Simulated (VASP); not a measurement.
Wanted: the native input for a VASP 6.6.1 run.

```
Task                   : single point
Functional             : LDA
Potentials or basis    : VASP PAW LDA potentials, release 64 (Ni)
Cutoff                 : 520 eV
k mesh                 : 17 × 17 × 5
Occupations            : fermi-dirac, width 0.05 eV
Spin                   : collinear spin, ferromagnetic start
Starting moments       : [0.616, 0.616, 0.63, 0.63] μB
Dipole correction      : no
Further INCAR settings : ALGO = Normal; EDIFF = 1e-06; NBANDS = 32
```

The structure of Ni lies in POSCAR:

```
Ni
1.0
    2.4182825938      0.0000000000      0.0000000000
   -1.2091412969      2.0942941597      0.0000000000
    0.0000000000      0.0000000000      7.9286175364
Ni
4
Direct
    1.0000000000      1.0000000000      0.0000000000
    1.0000000000      1.0000000000      0.5000000000
    0.3333333333      0.6666666667      0.2500000000
    0.6666666667      0.3333333333      0.7500000000
```

This isn't the form of Ni at room conditions, which is fcc.

The input as run:

INCAR

```
  PREC = Accurate
  ENCUT = 520
  EDIFF = 1E-6
  ISMEAR = -1
  SIGMA = 0.05
  LREAL = F
  LASPH = T
  NELM = 150
  ALGO = Normal
  ISIF = 2
  LWAVE = F
  LCHARG = T
  ISPIN = 2
  MAGMOM = 0.616 0.616 0.63 0.63
  LORBIT = 11
  LMAXMIX = 4
  GGA = CA
  LELF = T
  LVHAR = T
  NBANDS = 32
```

KPOINTS

```
regular mesh
0
Gamma
  17 17 5
```

Potentials or basis: VASP PAW LDA potentials, release 64 (Ni).

Run with:

```console
$ cat potpaw_LDA.64/Ni/POTCAR > POTCAR
$ mpirun -np 1 vasp_std > vasp.out
```

It gave:

```yaml
Pressure: 0.0 GPa
Net_moment: 2.29 μB per cell
Site_moments: Ni +0.56, +0.58 (each value once) μB
Valence_electrons_inside_the_program's_atomic_spheres: Ni 9.47
```

Run time: 110 s on 1 thread of Intel(R) Xeon(R) 6975P-C (Granite Rapids) (shared host), peak memory 0.27 GiB.
